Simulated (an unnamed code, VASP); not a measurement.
# MgSi in VASP and in the unnamed code

INCAR

```
SYSTEM = MgSi
ALGO     = Normal         ! electronic algorithm
EDIFF    = 1E-7           ! SCF threshold, eV
ENCUT    = 520            ! plane-wave cutoff, eV
GGA      = PS             ! functional
ISIF     = 2              ! what is computed and relaxed
ISMEAR   = 1              ! smearing method
LASPH    = .TRUE.         ! aspherical terms in the spheres
LCHARG   = .TRUE.         ! write CHGCAR
LELF     = .TRUE.         ! ELF
LREAL    = .FALSE.        ! projectors in reciprocal space
LVHAR    = .TRUE.       
LWAVE    = .FALSE.        ! write WAVECAR
NBANDS   = 10             ! bands
NELM     = 60             ! most SCF steps
PREC     = Accurate       ! precision mode
SIGMA    = 0.1            ! smearing width, eV
```

File KPOINTS:

```
k-points
0
G
  7 7 5
  0 0 0
```

POSCAR

```
MgSi
1.0
    2.9120700000     -0.0222400000     -0.0116100000
   -0.0222400000      2.9116100000     -0.0009500000
   -0.0163700000     -0.0013400000      4.0668600000
Mg Si
1 1
Direct
    0.0639900000      0.9788700000      0.9916700000
    0.5234821315      0.4966419797      0.4843843028
```

Input for the unnamed code:

```yaml
crystal:
  lattice:
    - [2.91207, -0.02224, -0.01161]
    - [-0.02224, 2.91161, -0.00095]
    - [-0.01637, -0.00134, 4.06686]
  atoms:
    - { symbol: Mg, position: [0.06399, 0.97887, 0.99167] }
    - { symbol: Si, position: [0.5234821315306196, 0.49664197971948165, 0.4843843028350629] }
basis:
  ecutwfc: 540.0
  xc_grid: 2
kpoints:
  mp_grid:
    grid: [7, 7, 5]
hamiltonian:
  xc: pbesol
scf:
  convergence:
    dr2_threshold: 1.0e-09
  occupations:
    method: cold
    width: 0.1
output:
  forces: true
  stress: true
```

Alike in both runs: task single point; functional PBEsol; k mesh 7 × 7 × 5; no spin polarisation.

|  | VASP | unnamed code |
| --- | --- | --- |
| version | VASP 6.6.1 | unnamed code |
| potentials or method | VASP PAW PBE potentials, release 64 (Mg, Si), cutoff 520 eV | plane waves, PAW |
| occupations | methfessel-paxton of order 1, width 0.1 eV | cold, width 0.1 eV |
| valence electrons in the cell | 6 | 14 |

```csv
,VASP,unnamed code,unnamed code less VASP
pressure (GPa),-1.4,-1.3,+0.03
"traceless stress, the component that is largest in VASP (GPa)",3.12,3.03,-0.087
rms of the force components (eV/Å),0.154,0.153,-0.0008
```

VASP's potentials were made for PBE, not for PBEsol. Atom by atom the forces differ by 0.001 eV/Å (rms over components). VASP's potentials hold 6 valence electrons a cell and the unnamed code's 14, so a difference there can come from the potentials and not from the codes. The unnamed code's warnings: stress scf threshold loose.
